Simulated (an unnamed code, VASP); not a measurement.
Two plane-wave programs on Ta2C

```
Ta C
1.0
     4.55073    0.00000    0.00000
     0.00000    4.55073    0.00000
     0.00000    0.00000    2.26134
Ta C
2 1
Direct
  0.00000 0.50000 0.50000
  0.50000 0.00000 0.50000
  0.00000 0.00000 0.50000
```

Alike in both runs: task single point; functional PBE; k mesh 4 × 4 × 8; occupations gaussian, width 0.1 eV; no spin polarisation.

|  | VASP | unnamed code |
| --- | --- | --- |
| version | VASP 6.6.1 | unnamed code |
| potentials or method | VASP PAW PBE potentials, release 64 (Ta_pv, C), cutoff 520 eV | scalar-relativistic, plane waves, PAW |
| valence electrons in the cell | 26 | 30 |

VASP gave:

```
gap on the k mesh at the Fermi level (eV)                     : none
pressure (GPa)                                                : 18.0
traceless stress, the component that is largest in VASP (GPa) : 73.23
```

**Question.** What did the unnamed code give for the same quantities?

**Answer.** gap on the k mesh at the Fermi level (eV): none; pressure (GPa): 17.3; traceless stress, the component that is largest in VASP (GPa): 72.50.

A gap of «none» marks a metal or a gap that the smearing closes. VASP's potentials hold 26 valence electrons a cell and the unnamed code's 30, so a difference there can come from the potentials and not from the codes.

Neither program's run includes spin-orbit coupling.

How long it took:

|  | VASP | unnamed code |
| --- | --- | --- |
| wall time | not given | 1.8 s |
| run on | 1 core | 1 thread |
| processor | Intel Xeon Platinum 8259CL (Skylake/Cascade Lake) | Intel Xeon at 2.7 GHz |
| launch command | `mpirun -np 1 vasp_std > vasp.out` | `dft run input.yaml --threads 1 --pin off --max-ram 2560MiB --backend cpu --events-out ev --progress --plain --runs-dir out` |

Each run was timed once on a host shared with other jobs, which can slow it. A time includes anything else that the run computed. The unnamed code was a development build. These times show the scale of the cost.
